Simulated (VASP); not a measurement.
# Ag3Os (Pm-3m) in VASP: single point with PBE

Aim: the single point of Ag3Os with PBE.

Everything below comes from runs of VASP 6.6.1. Logs are shortened: lines on timing, memory, paths and dates and some standing lists are left out, and cuts for length are marked.

### 1 The cell of the first run

The structure is cubic, space group Pm-3m (No. 221). The conventional cell has a = 4.059 Å, b = 4.059 Å, c = 4.059 Å, α = 90.00°, β = 90.00°, γ = 90.00°. Ag (site symmetry 4/mmm) has 8 Ag at 2.87 Å and 4 Os at 2.87 Å within 3.8 Å. Os (site symmetry m-3m) has 12 Ag at 2.87 Å within 3.8 Å.

The cell was generated, and may not be a known phase.

### 2 Single point, PBE

Contents of INCAR:

```
SYSTEM = Ag3Os
PREC     = Accurate       ! precision mode
ENCUT    = 600            ! plane-wave cutoff, eV
EDIFF    = 1E-6           ! SCF threshold, eV
ISMEAR   = 0              ! smearing method
SIGMA    = 0.2            ! smearing width, eV
LREAL    = .FALSE.        ! projectors in reciprocal space
LASPH    = .TRUE.         ! aspherical terms in the spheres
NELM     = 120            ! most SCF steps
ALGO     = Normal         ! electronic algorithm
ISIF     = 2              ! what is computed and relaxed
LWAVE    = .FALSE.        ! write WAVECAR
LCHARG   = .FALSE.        ! write CHGCAR
GGA      = PE             ! functional
NBANDS   = 28             ! bands
GGA_COMPAT= .FALSE.
```

Contents of KPOINTS:

```
Automatic mesh
0
G
  5 5 5
  0 0 0
```

Contents of POSCAR:

```
Ag3Os
1.0
    4.0592897543      0.0000000000      0.0000000000
    0.0000000000      4.0592897543      0.0000000000
    0.0000000000      0.0000000000      4.0592897543
Ag Os
3 1
Direct
    0.0000000000      0.5000000000      0.5000000000
    0.5000000000      0.0000000000      0.5000000000
    0.5000000000      0.5000000000      0.0000000000
    0.0000000000      0.0000000000      0.0000000000
```

Potentials or basis: VASP PAW PBE potentials, release 64 (Ag, Os).

Run with:

```
$ cat potpaw_PBE.64/Ag/POTCAR potpaw_PBE.64/Os/POTCAR > POTCAR
$ mpirun -np 1 vasp_std > vasp.out
```

OUTCAR:

```text
SYSTEM = Ag3Os
   PREC = Accurate
   ENCUT = 600
   EDIFF = 1E-6
   ISMEAR = 0
   LREAL = .FALSE.
   LASPH = .TRUE.
   NELM = 120
   ISIF = 2
   GGA = PE

 ion  position               nearest neighbor table
   1  0.000  0.500  0.500-   2 2.87   3 2.87   4 2.87   3 2.87   4 2.87   2 2.87   4 2.87   4 2.87
                             2 2.87   3 2.87   3 2.87   2 2.87
   2  0.500  0.000  0.500-   1 2.87   3 2.87   4 2.87   3 2.87   4 2.87   1 2.87   3 2.87   3 2.87
                             1 2.87   4 2.87   4 2.87   1 2.87
   3  0.500  0.500  0.000-   1 2.87   2 2.87   4 2.87   1 2.87   2 2.87   2 2.87   4 2.87   2 2.87
                             1 2.87   4 2.87   1 2.87   4 2.87
   4  0.000  0.000  0.000-   1 2.87   2 2.87   3 2.87   1 2.87   2 2.87   1 2.87   3 2.87   1 2.87
                             2 2.87   3 2.87   2 2.87   3 2.87

  LATTYP: Found a simple cubic cell.
 ALAT       =     4.0592897543

  Lattice vectors:

 A1 = (   4.0592897543,   0.0000000000,   0.0000000000)
 A2 = (   0.0000000000,   4.0592897543,   0.0000000000)
 A3 = (   0.0000000000,   0.0000000000,   4.0592897543)

Analysis of symmetry for initial positions (statically):
=====================================================================
 Subroutine PRICEL returns:
 Original cell was already a primitive cell.

 Routine SETGRP: Setting up the symmetry group for a
 simple cubic supercell.

 Subroutine GETGRP returns: Found 48 space group operations
 (whereof 48 operations were pure point group operations)
 out of a pool of 48 trial point group operations.

The static configuration has the point symmetry O_h .

Analysis of symmetry for dynamics (positions and initial velocities):
=====================================================================
 Subroutine PRICEL returns:
 Original cell was already a primitive cell.

 Routine SETGRP: Setting up the symmetry group for a
 simple cubic supercell.

 Subroutine GETGRP returns: Found 48 space group operations
 (whereof 48 operations were pure point group operations)
 out of a pool of 48 trial point group operations.

The dynamic configuration has the point symmetry O_h .

 Subroutine INISYM returns: Found 48 space group operations
 (whereof 48 operations are pure point group operations),
 and found     1 'primitive' translations

----------------------------------------------------------------------------------------

                                     Primitive cell

  volume of cell :      66.8883

  direct lattice vectors                    reciprocal lattice vectors
[... 78 lines left out ...]
   EDIFFG = 0.1E-04   stopping-criterion for IOM
   NSW    =      0    number of steps for IOM
   IBRION =     -1    ionic relax: 0-MD 1-quasi-New 2-CG
   NFREE  =      0    steps in history (QN), initial steepest desc. (CG)
   ISIF   =      2    stress and relaxation
   ISYM   =      2    0-nonsym 1-usesym 2-fastsym
   POTIM  = 0.5000    time-step for ionic-motion
   TEBEG  =    0.0;   TEEND  =   0.0 temperature during run
   PSTRESS=    0.0 pullay stress
   NELECT =      41.0000    total number of electrons
   NUPDOWN=      -1.0000    fix difference up-down
   EMIN   =  10.00;   EMAX   =-10.00  energy-range for DOS
   EFERMI =   0.00;   METHOD = LEGACY
   ISMEAR =     0;   SIGMA  =   0.20  broadening in eV -4-tet -1-fermi 0-gaus
   EFERMI_NEDOS =   21; number of points for ismear=-14 and -15
   IALGO  =     38    algorithm
   IMIX   =      4    mixing-type and parameters
     AMIX     =   0.40;   BMIX     =  1.00
     AMIX_MAG =   1.60;   BMIX_MAG =  1.00
  volume/ion in A,a.u.               =      16.72       112.85
  Fermi-wavevector in a.u.,A,eV,Ry     =   1.390655  2.627957 26.312597  1.933921
  Thomas-Fermi vector in A             =   2.514569
   LORBIT       =      0    0 simple, 1 ext, 2 COOP (PROOUT), +10 PAW based schemes
   GGA     = PE    functional components
   LHFCALC =     F    Hartree Fock is set to
   AEXX    =    0.0000 exact exchange contribution
   IVDW    =     0    specifies the selected vdW correction
   LEPSILON=     F    determine dielectric tensor
   LRPA    =     F    only Hartree local field effects (RPA)
 non-spin polarized calculation
 Gauss-broadening in eV      SIGMA  =   0.20
  energy-cutoff  :      600.00
  volume of cell :       66.89
 maximum number of plane-waves:      2257
   NGX = 17   NGY = 17   NGZ = 17

 number of electron      40.9999979 magnetization

 Free energy of the ion-electron system (eV)
  ---------------------------------------------------
  ext. energy  EPLUGINS =         0.00000000
  ---------------------------------------------------
  free energy    TOTEN  =       -16.28086442 eV

  energy without entropy =      -16.21947139  energy(sigma->0) =      -16.25016790

 E-fermi :   7.6553     XC(G=0): -12.5176

 val. band max:        7.6424151996   @ k =   0.2000   0.0000   0.0000
 cond. band min:       7.6662978117   @ k =   0.0000   0.0000   0.0000
 fundamental gap:      0.0238826121
 Fermi energy:         7.6553288361

 k-point     1 :       0.0000    0.0000    0.0000
  band No.  band energies     occupation
      1      -0.0445      2.00000
      2       1.5500      2.00000
      3       1.8258      2.00000
      4       1.8258      2.00000
      5       1.8971      2.00000
      6       1.8971      2.00000
[... 299 lines left out ...]
     27      13.7855      0.00000
     28      15.0193      0.00000

------------------------ aborting loop because EDIFF is reached ----------------------------------------

  FORCE on cell =-STRESS in cart. coord.  units (eV):
  Direction    XX          YY          ZZ          XY          YZ          ZX
  --------------------------------------------------------------------------------------
  -------------------------------------------------------------------------------------
  Total       -0.0879679     -0.0879679     -0.0879679      0.0000000      0.0000000     -0.0000000
  in kB       -2.1070976     -2.1070976     -2.1070976      0.0000000      0.0000000     -0.0000000
  external PRESSURE =      -2.1070976 kB  Pullay stress =       0.0000000 kB

 VOLUME and BASIS-vectors are now :
 -----------------------------------------------------------------------------
  energy-cutoff  :      600.00
  volume of cell :       66.89
      direct lattice vectors                 reciprocal lattice vectors
     4.059289754  0.000000000  0.000000000     0.246348514  0.000000000  0.000000000
     0.000000000  4.059289754  0.000000000     0.000000000  0.246348514  0.000000000
     0.000000000  0.000000000  4.059289754     0.000000000  0.000000000  0.246348514

 POSITION                                       TOTAL-FORCE (eV/Angst)
 -----------------------------------------------------------------------------------
      0.00000      2.02964      2.02964         0.000000      0.000000      0.000000
      2.02964      0.00000      2.02964         0.000000      0.000000      0.000000
      2.02964      2.02964      0.00000         0.000000      0.000000      0.000000
      0.00000      0.00000      0.00000         0.000000      0.000000      0.000000
 -----------------------------------------------------------------------------------
    total drift:                                0.000000     -0.000000     -0.000000

  FREE ENERGIE OF THE ION-ELECTRON SYSTEM (eV)
  ---------------------------------------------------
  free  energy   TOTEN  =       -16.2808644200 eV

  energy  without entropy=      -16.2194713868  energy(sigma->0) =      -16.25016790
```

OSZICAR:

```text
N       E                     dE             d eps       ncg     rms          rms(c)
DAV:   1     0.299965836606E+03    0.29997E+03   -0.22068E+04   560   0.159E+03
DAV:   2    -0.735990171649E+01   -0.30733E+03   -0.29645E+03   564   0.383E+02
DAV:   3    -0.176420941076E+02   -0.10282E+02   -0.99177E+01   620   0.710E+01
DAV:   4    -0.177912164833E+02   -0.14912E+00   -0.14882E+00   600   0.838E+00
DAV:   5    -0.177927600601E+02   -0.15436E-02   -0.15434E-02   596   0.817E-01    0.140E+01
DAV:   6    -0.164853670821E+02    0.13074E+01   -0.50945E+00   596   0.207E+01    0.100E+01
DAV:   7    -0.164760673465E+02    0.92997E-02   -0.35239E+00   688   0.104E+01    0.433E+00
DAV:   8    -0.162944054221E+02    0.18166E+00   -0.12140E+00   644   0.718E+00    0.330E+00
DAV:   9    -0.162809990018E+02    0.13406E-01   -0.44374E-02   596   0.153E+00    0.249E-01
DAV:  10    -0.162808663357E+02    0.13267E-03   -0.29079E-03   752   0.276E-01    0.868E-02
DAV:  11    -0.162808611355E+02    0.52002E-05   -0.18617E-04   624   0.822E-02    0.172E-02
DAV:  12    -0.162808649713E+02   -0.38357E-05   -0.10144E-05   608   0.207E-02    0.584E-03
DAV:  13    -0.162808644200E+02    0.55125E-06   -0.61058E-07   336   0.640E-03
   1 F= -.16280864E+02 E0= -.16250168E+02  d E =-.613930E-01
```

It took 22 s on 1 thread of Intel Xeon 8481C, shared host; peak memory 0.19 GiB.

Results:

* Free energy: -16.2809 eV
* Pressure: -0.2 GPa
* Band gap on the k mesh: zero (an odd number of electrons rules out a gap without spin polarisation)

Caveat: spin-orbit coupling is left out, which moves the levels of the heavy elements.

The gap in the log of VASP goes by the Fermi energy; the results here count the filled bands.